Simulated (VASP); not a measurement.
# Pb: single point with PBE

Crystal: Pb.

```
Pb
1.0
     0.00000    2.51773    2.51773
     2.51773    0.00000    2.51773
     2.51773    2.51773    0.00000
Pb
1
Cartesian
  0.0000 0.0000 0.0000
```

```yaml
Program: VASP 6.6.1
Task: single point
Functional: PBE
Potentials_or_basis: VASP PAW PBE potentials, release 64 (Pb_d)
Cutoff: 500 eV
k_mesh: 11 × 11 × 11
Occupations: fermi-dirac, width 0.1 eV
Spin: no spin polarisation
Dipole_correction: no
Further_INCAR_settings: ALGO = Normal; EDIFF = 1e-06; NBANDS = 13
```

```json
{
 "Pressure": "-0.1 GPa",
 "Band gap on the k mesh": "zero (bands 7 and 8 overlap by 8.37 eV)"
}
```

Levels at points of the mesh, in eV from the Fermi level:
| k point | band 3 | band 4 | band 5 | band 6 | band 7 | band 8 | band 9 | band 10 | band 11 | band 12 |
| --- | --- | --- | --- | --- | --- | --- | --- | --- | --- | --- |
| (0.00, 0.00, 0.00) | -17.07 | -16.95 | -16.95 | -11.45 | 6.99 | 6.99 | 6.99 | 9.69 | 10.66 | 12.08 |

It took 33 s on 1 thread of Intel(R) Xeon(R) Processor (Emerald Rapids) (shared host), peak memory 0.16 GiB.

Caveat: spin-orbit coupling is left out, which moves the levels of the heavy elements.
